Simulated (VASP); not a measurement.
# Ti3Ge2 (P-3m1) in VASP: notebook, part 2 of 2

VASP 6.6.1. The steps go on from the part before.

### 4 Relaxation of cell and atoms, PBE

Input file INCAR:

```
SYSTEM = Ti3Ge2
PREC = Accurate
ENCUT = 600
EDIFF = 1E-6
ISMEAR = 0
SIGMA = 0.1
LREAL = .FALSE.
LASPH = .TRUE.
NELM = 100
ALGO = Normal
ISIF = 3
LWAVE = .FALSE.
LCHARG = .FALSE.
GGA = PE
IBRION = 2
NSW = 90
EDIFFG = -0.04
```

Input file KPOINTS:

```
Automatic mesh
0
G
  6 6 4
  0 0 0
```

Input file POSCAR:

```
Ti3Ge2
1.0
    4.2540709900      0.0000000000      0.0000000000
   -2.1270354900      3.6841335500      0.0000000000
    0.0000000000      0.0000000000      5.1905879000
Ti Ge
3 2
Direct
    0.0000000000      0.0000000000      0.0000000000
    0.3333333300      0.6666666700      0.3499253400
    0.6666666700      0.3333333300      0.6500746600
    0.3333333300      0.6666666700      0.8395121100
    0.6666666700      0.3333333300      0.1604878900
```

Potentials or basis: VASP PAW PBE potentials, release 64 (Ti_sv, Ge_d).

On the command line:

```bash
cat potpaw_PBE.64/Ti_sv/POTCAR potpaw_PBE.64/Ge_d/POTCAR > POTCAR
mpirun -np 1 vasp_std > vasp.out
```

OUTCAR:

```text
SYSTEM = Ti3Ge2
   PREC = Accurate
   ENCUT = 600
   EDIFF = 1E-6
   ISMEAR = 0
   LREAL = .FALSE.
   LASPH = .TRUE.
   NELM = 100
   ISIF = 3
   GGA = PE
   IBRION = 2
   NSW = 90
   EDIFFG = -0.04

 ion  position               nearest neighbor table
   1  0.000  0.000  0.000-   4 2.59   5 2.59   5 2.59   4 2.59   5 2.59   4 2.59
   2  0.333  0.667  0.350-   4 2.54   5 2.65   5 2.65   5 2.65   4 2.65   3 2.91   3 2.91   3 2.91

   3  0.667  0.333  0.650-   5 2.54   4 2.65   4 2.65   4 2.65   5 2.65   2 2.91   2 2.91   2 2.91

   4  0.333  0.667  0.840-   2 2.54   1 2.59   1 2.59   1 2.59   3 2.65   3 2.65   3 2.65   2 2.65

   5  0.667  0.333  0.160-   3 2.54   1 2.59   1 2.59   1 2.59   2 2.65   2 2.65   2 2.65   3 2.65

  LATTYP: Found a hexagonal cell.
 ALAT       =     4.2540709900
 C/A-ratio  =     1.2201460465

  Lattice vectors:

 A1 = (   4.2540709900,   0.0000000000,   0.0000000000)
 A2 = (  -2.1270354900,   3.6841335500,   0.0000000000)
[... 299 lines left out ...]

--------------------------------------- Ionic step       21  -------------------------------------------

 number of electron      64.0000006 magnetization

------------------------ aborting loop because EDIFF is reached ----------------------------------------
[... 73 lines left out ...]
--------------------------------------- Ionic step       23  -------------------------------------------

 number of electron      64.0000005 magnetization

 Free energy of the ion-electron system (eV)
  ---------------------------------------------------
  ext. energy  EPLUGINS =         0.00000000
  ---------------------------------------------------
  free energy    TOTEN  =       -34.33664149 eV

  energy without entropy =      -34.32414706  energy(sigma->0) =      -34.33039428

 E-fermi :   7.4354     XC(G=0): -11.2039

 val. band max:        7.4193982195   @ k =   0.1667   0.1667   0.0000
 cond. band min:       7.4405198677   @ k =   0.3333   0.3333   0.5000
 fundamental gap:      0.0211216482
 Fermi energy:         7.4354383504

 k-point     1 :       0.0000    0.0000    0.0000
  band No.  band energies     occupation
      1     -49.5316      2.00000
      2     -49.5170      2.00000
      3     -49.3081      2.00000
      4     -25.8488      2.00000
      5     -25.8385      2.00000
      6     -25.8385      2.00000
[... 1005 lines left out ...]
  FREE ENERGIE OF THE ION-ELECTRON SYSTEM (eV)
  ---------------------------------------------------
  free  energy   TOTEN  =       -34.3366414893 eV

  energy  without entropy=      -34.3241470622  energy(sigma->0) =      -34.33039428

 reached required accuracy - stopping structural energy minimisation
```

OSZICAR:

```text
N       E                     dE             d eps       ncg     rms          rms(c)
DAV:   1     0.808341757843E+03    0.80834E+03   -0.34031E+04  2176   0.412E+03
DAV:   2     0.108926656926E+03   -0.69942E+03   -0.68481E+03  1824   0.929E+02
DAV:   3    -0.209978853144E+02   -0.12992E+03   -0.12587E+03  2362   0.265E+02
[... 264 lines left out ...]
DAV:   4    -0.343366513656E+02    0.84379E-04   -0.98702E-04  2492   0.253E-01    0.430E-02
DAV:   5    -0.343366313054E+02    0.20060E-04   -0.16266E-04  3018   0.100E-01    0.152E-02
DAV:   6    -0.343366385241E+02   -0.72186E-05   -0.32180E-05  2704   0.366E-02    0.112E-02
DAV:   7    -0.343366417708E+02   -0.32468E-05   -0.74693E-06  2262   0.202E-02    0.199E-03
DAV:   8    -0.343366414893E+02    0.28152E-06   -0.71836E-07  1278   0.105E-02
  23 F= -.34336641E+02 E0= -.34330394E+02  d E =-.145231E-03
```

Wall time 17 min (1 thread of AMD EPYC 9R45 (Zen 5), shared host); peak memory 0.24 GiB.

What came out:

```yaml
Free_energy: -34.3366 eV
Relaxed_volume: 18.06 Å³/atom
Relaxed_cell: a = 4.455 Å, b = 4.455 Å, c = 5.254 Å, α = 90.00°, β = 90.00°, γ = 120.00°
Space_group_after_relaxing_to_0.1_Å: P-3m1 (No. 164)
Energy_gained_by_relaxing: 140.3 meV/atom
Ionic_steps: 23
Pressure_after_relaxing: 0.0 GPa
Largest_force_after_relaxing: 0.036 eV/Å
Band_gap_on_the_k_mesh: zero (bands 32 and 33 overlap by 0.65 eV)
```

Forces on the atoms (eV/Å):
```
Ti   0.000  0.000  0.000
Ti   0.000  0.000  0.036
Ti   0.000  0.000 -0.036
Ge   0.000  0.000  0.000
Ge   0.000  0.000  0.000
```

Step by step:
```csv
step,energy change (eV),largest force (eV/Å),pressure (GPa),volume (Å³)
1,0.0000,1.2704,10.09,81.35
2,-0.2255,0.8479,-6.40,94.02
3,-0.2968,0.9535,-1.89,89.52
4,-0.4250,0.6717,-1.24,89.15
5,-0.5751,0.3471,1.03,88.27
6,-0.5795,0.3305,1.60,88.08
7,-0.5894,0.1145,-1.80,91.16
8,-0.5950,0.1795,-0.54,89.97
9,-0.6035,0.0766,-0.12,89.64
10,-0.6079,0.2358,0.94,88.97
11,-0.6108,0.2579,0.89,89.06
12,-0.6189,0.3251,0.60,89.34
13,-0.6325,0.4738,0.05,89.86
14,-0.5785,0.9085,-0.57,90.81
15,-0.6335,0.5011,-0.05,89.97
16,-0.6467,0.4422,-0.23,90.16
17,-0.6606,0.2626,-0.73,90.66
18,-0.6752,0.1624,-0.45,90.46
19,-0.6913,0.1171,0.29,89.93
20,-0.6991,0.0499,0.09,90.17
21,-0.7015,0.0462,-0.11,90.42
22,-0.7016,0.0433,-0.11,90.41
23,-0.7017,0.0363,0.00,90.31
```

Final structure:
```xyz
5
Lattice="4.4553 0.0000 0.0000 -2.2276 3.8584 0.0000 0.0000 0.0000 5.2536" Properties=species:S:1:pos:R:3 pbc="T T T"
Ti    0.0000    0.0000    0.0000
Ti    0.0000    2.5723    1.3982
Ti    2.2276    1.2861    3.8554
Ge    0.0000    2.5723    4.0091
Ge    2.2276    1.2861    1.2444
```

Levels at points of the mesh, in eV from the Fermi level:
```
           k point  band 29  band 30  band 31  band 32  band 33  band 34  band 35  band 36
(0.00, 0.00, 0.00)    -1.77    -1.03    -1.03     0.12     1.16     1.16     1.25     1.25
(0.50, 0.00, 0.00)    -1.83    -0.94    -0.79    -0.41    -0.22     0.83     0.85     0.94
(0.00, 0.00, 0.50)    -2.13    -2.09    -0.69    -0.69     1.16     1.16     1.38     2.12
(0.50, 0.00, 0.50)    -1.90    -1.83    -0.48    -0.35     0.38     0.77     0.84     0.97
```

### 5 Single point, PBE

This run uses another cell than the first one, of 18.03 Å³/atom.

Input file INCAR:

```
ALGO = Normal ; EDIFF = 1E-6
ENCUT = 500 ; GGA = PE
GGA_COMPAT = F ; ISIF = 2
ISMEAR = -1 ; LASPH = T
LCHARG = F ; LREAL = F
LWAVE = F ; NBANDS = 40
NELM = 120 ; PREC = Accurate
SIGMA = 0.1
```

Input file KPOINTS:

```
k-points
0
Gamma
  12 12 8
```

Input file POSCAR:

```
Ti3Ge2
1.0
    4.4445716543      0.0000000000      0.0000000000
   -2.2222858272      3.8491119616      0.0000000000
    0.0000000000      0.0000000000      5.2709081709
Ti Ge
3 2
Direct
    0.0000000000      0.0000000000      0.0000000000
    0.3333333333      0.6666666667      0.2738512171
    0.6666666667      0.3333333333      0.7261487829
    0.3333333333      0.6666666667      0.7677478497
    0.6666666667      0.3333333333      0.2322521503
```

On the command line:

```bash
cat potpaw_PBE.64/Ti_sv/POTCAR potpaw_PBE.64/Ge_d/POTCAR > POTCAR
mpirun -np 1 vasp_std > vasp.out
```

Wall time 12 min (1 thread of Oxide Virtual Turin-like, shared host); peak memory 0.41 GiB.

It converged, with:

```yaml
Free_energy: -34.3712 eV
Pressure: 0.1 GPa
Largest_force: 0.004 eV/Å
Band_gap_on_the_k_mesh: zero (bands 32 and 33 overlap by 0.65 eV)
```

Forces on the atoms (eV/Å):
```
Ti   0.000  0.000  0.000
Ti   0.000  0.000 -0.002
Ti   0.000  0.000  0.002
Ge   0.000  0.000 -0.004
Ge   0.000  0.000  0.004
```

Stress tensor (GPa, compression positive):
```
0.16 0.00 0.00
0.00 0.16 0.00
0.00 0.00 0.05
```

Levels at points of the mesh, in eV from the Fermi level:
```tsv
k point	band 30	band 31	band 32	band 33	band 34	band 35
(0.00, 0.00, 0.00)	-1.08	-1.08	0.16	1.20	1.20	1.20
(0.50, 0.00, 0.00)	-1.01	-0.80	-0.42	-0.22	0.78	0.86
(0.00, 0.00, 0.50)	-1.99	-0.72	-0.72	1.09	1.09	1.36
(0.50, 0.00, 0.50)	-1.86	-0.46	-0.40	0.36	0.78	0.86
```

### 6 The runs side by side

| task | cell | k mesh | cutoff (eV) | smearing | gap on the mesh (eV) | pressure (GPa) | largest force (eV/Å) |
| --- | --- | --- | --- | --- | --- | --- | --- |
| single point | a = 4.254, b = 4.254, c = 5.191 Å, angles 90.0, 90.0, 120.0°, 5 atoms, atomic positions A | 6 × 6 × 4 | 520 | gaussian 0.1 eV | none | 10.1 | 1.27 |
| single point | a = 4.455, b = 4.455, c = 5.260 Å, angles 90.0, 90.0, 120.0°, 5 atoms, atomic positions B | 6 × 6 × 4 | 520 | gaussian 0.1 eV | none | -0.2 | 0.01 |
| relaxation of cell and atoms | relaxed from a = 4.254, b = 4.254, c = 5.191 Å, angles 90.0, 90.0, 120.0°, 5 atoms, atomic positions A | 6 × 6 × 4 | 600 | gaussian 0.1 eV | none | 0.0 | 0.04 |
| single point | a = 4.445, b = 4.445, c = 5.271 Å, angles 90.0, 90.0, 120.0°, 5 atoms, atomic positions C | 12 × 12 × 8 | 500 | fermi-dirac 0.1 eV | none | 0.1 | - |

Alike in all rows: level PBE; potentials or basis VASP PAW PBE potentials, release 64 (Ti_sv, Ge_d); no spin polarisation.

Caveats: the cell stands under pressure (at least some runs); forces of over 1 eV/Å act on the atoms, so gaps and moduli don't describe the material at rest (at least some runs).

Absolute energies hang on the potentials; compare differences alone.

The gap in the log of VASP goes by the Fermi energy; the results here count the filled bands.